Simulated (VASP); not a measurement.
Here is a VASP 6.6.1 calculation.

INCAR

```
SYSTEM = CsBr
PREC     = Accurate       ! precision mode
ENCUT    = 500            ! plane-wave cutoff, eV
EDIFF    = 1E-6           ! SCF threshold, eV
ISMEAR   = 0              ! smearing method
SIGMA    = 0.05           ! smearing width, eV
LREAL    = .False.        ! projectors in reciprocal space
LASPH    = .True.         ! aspherical terms in the spheres
NELM     = 120            ! most SCF steps
ALGO     = Normal         ! electronic algorithm
ISIF     = 2              ! what is computed and relaxed
LWAVE    = .False.        ! write WAVECAR
LCHARG   = .False.        ! write CHGCAR
GGA      = PS             ! functional
NBANDS   = 15             ! bands
GGA_COMPAT= .False.
```

KPOINTS

```
regular mesh
0
Gamma
  4 4 4
  0 0 0
```

POSCAR

```
CsBr
1.0
    0.0000000000      3.8981535475      3.8981535475
    3.8981535475      0.0000000000      3.8981535475
    3.8981535475      3.8981535475      0.0000000000
Cs Br
1 1
Direct
    0.0000000000      0.0000000000      0.0000000000
    0.2500000000      0.2500000000      0.2500000000
```

Potentials or basis: VASP PAW PBE potentials, release 64 (Cs_sv, Br).

The run is started by

```console
$ cat potpaw_PBE.64/Cs_sv/POTCAR potpaw_PBE.64/Br/POTCAR > POTCAR
$ mpirun -np 1 vasp_std > vasp.out
```

Q: What does it give for the pressure?

A: 0.9 GPa.

Q: Predict the band gap on the k mesh.

A: 4.17 eV (least direct gap 4.49 eV).

Caveat: the PAW data sets were made with another functional, which shifts forces and pressure a little; spin-orbit coupling is left out, which moves the levels of the heavy elements. A k mesh can miss the band edges.

The PBEsol single point behind this (2 atoms in its input) took 13 s (wall time) on one MPI rank of AMD EPYC 7R13 (Zen 3). The host was shared with other jobs.
